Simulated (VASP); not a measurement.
The system is ZrH3.

```
CELL_PARAMETERS angstrom
-2.20405 2.20405 2.20405
2.20405 -2.20405 2.20405
2.20405 2.20405 -2.20405
ATOMIC_POSITIONS crystal
Zr 0.00000 0.00000 0.00000
H 0.00000 0.50000 0.50000
H 0.50000 0.00000 0.50000
H 0.50000 0.50000 0.00000
```

The cell was generated, and may not be a known phase.

- Program: VASP 6.6.1
- Task: relaxation of cell and atoms
- Functional: PBE
- Potentials or basis: VASP PAW PBE potentials, release 64 (Zr_sv, H)
- Cutoff: 500 eV
- k mesh: 6 × 6 × 6
- Occupations: gaussian, width 0.1 eV
- Spin: no spin polarisation

At the start: pressure -17.1 GPa; volume 10.71 Å³/atom.

Problem. How do energy, volume and symmetry change on relaxing?

Solution. Over 4 steps the energy falls by 182.1 meV/atom and the volume is 7.99 Å³/atom (-25.4 %); space group Im-3m (No. 229, to 0.1 Å) before and after.

The path:
```
step  energy change (eV)  largest force (eV/Å)  pressure (GPa)  volume (Å³)
   1              0.0000                0.0000          -17.15        42.83
   2             -0.5920                0.0000           -9.80        36.11
   3             -0.7244                0.0000           -2.02        32.71
   4             -0.7285                0.0000            0.29        31.96
```

Final structure:
```yaml
crystal:
  lattice:
    - [-1.99923, 1.99923, 1.99923]
    - [1.99923, -1.99923, 1.99923]
    - [1.99923, 1.99923, -1.99923]
  atoms:
    - { symbol: Zr, position: [0.00000, 0.00000, 0.00000] }
    - { symbol: H, position: [0.00000, 0.50000, 0.50000] }
    - { symbol: H, position: [0.50000, 0.00000, 0.50000] }
    - { symbol: H, position: [0.50000, 0.50000, 0.00000] }
```

Caveat: the volume moved by over 15 % at a fixed basis, so the end points are rough; an odd number of electrons without spin polarisation forces a metal; a magnetic or distorted state may lie lower.

Cost: the PBE cell relaxation behind this (4 atoms in its input) took 35 s of wall time on one MPI rank of Intel Xeon (Emerald Rapids). Command: `mpirun -np 1 vasp_std > vasp.out`. The host was shared with other jobs.
